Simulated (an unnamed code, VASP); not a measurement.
## Two plane-wave programs on VO2

```
V O
1.0
     4.59560    0.00000    0.00000
     0.00000    4.59560    0.00000
     0.00000    0.00000    3.10416
V O
2 4
Cartesian
  2.2978 2.2978 1.5521
  0.0000 0.0000 0.0000
  0.9208 3.6748 1.5521
  3.6748 0.9208 1.5521
  3.2186 3.2186 0.0000
  1.3770 1.3770 0.0000
```

Alike in both runs: task single point; functional PBEsol; dispersion D3(BJ); k mesh 6 × 6 × 9; occupations fermi-dirac, width 0.05 eV; collinear spin.

|  | VASP | unnamed code |
| --- | --- | --- |
| version | VASP 6.6.1 | unnamed code |
| potentials or method | VASP PAW PBE potentials, release 64 (V_sv, O) | unnamed-code PAW |
| plane-wave cutoff (eV) | 600 | 420 |
| valence electrons in the cell | 50 | 50 |

|  | VASP | unnamed code | unnamed code less VASP |
| --- | --- | --- | --- |
| gap on the k mesh at the Fermi level (eV) | none | none | - |
| rms of the force components (eV/Å) | 0.141 | 0.140 | -0.0009 |
| net moment per atom (μB) | 0.33 | 0.33 | 0.000 |
| size of the moment on the site where the two differ most (μB) | 1.10 | 0.89 | -0.217 |

VASP's potentials were made for PBE, not for PBEsol. Site moments also hang on the region over which each program counts them. Atom by atom the forces differ by 0.001 eV/Å (rms over components). A gap of «none» marks a metal or a gap that the smearing closes.

Run times:

- unnamed code: 11 s of wall time on 2 threads of an Arm Neoverse V1, started by `dft run input.yaml --threads 2 --pin off --max-ram 5120MiB --backend cpu --events-out ev --progress --plain --runs-dir out`.

Each run was timed once on a host shared with other jobs, which can slow it. A time includes anything else that the run computed. The unnamed code was a development build. These times show the scale of the cost.
